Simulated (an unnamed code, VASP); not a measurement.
**Si in VASP and in the unnamed code**

```
CELL_PARAMETERS angstrom
0.02173 2.71130 2.68956
2.71130 0.02173 2.68956
2.73303 2.73303 0.00000
ATOMIC_POSITIONS crystal
Si 0.00000 0.00000 0.00000
Si 0.25000 0.25000 0.25000
```

Change from the starting cell: strained cell.

Alike in both runs: task relaxation of the atoms; functional PBEsol; k mesh 10 × 10 × 10; occupations gaussian, width 0.02 eV; no spin polarisation.

|  | VASP | unnamed code |
| --- | --- | --- |
| version | VASP 6.6.1 | unnamed code |
| potentials or method | VASP PAW PBE potentials, release 64 (Si) | scalar-relativistic, plane waves, PAW |
| plane-wave cutoff (eV) | 450 | 420 |
| valence electrons in the cell | 8 | 8 |

```csv
,VASP,unnamed code,unnamed code less VASP
"gap on the k mesh at the Fermi level, each at its own relaxed structure (eV)",0.32,0.33,+0.007
```

VASP's potentials were made for PBE, not for PBEsol, and the unnamed code warns of the same on its side. The unnamed code's warnings: stress scf threshold loose.

Run times:

- unnamed code: 25 s of wall time on 3 threads of an Intel Xeon at 2.6 GHz (Ice Lake), started by `dft run input.yaml --threads 3 --pin off --max-ram 6144MiB --backend cpu --events-out ev --progress --plain --runs-dir out`.

Each time is that of a single run on a shared host, so it is rough. The unnamed code's time covers its whole relaxation, of 4 steps. The unnamed code was a development build.
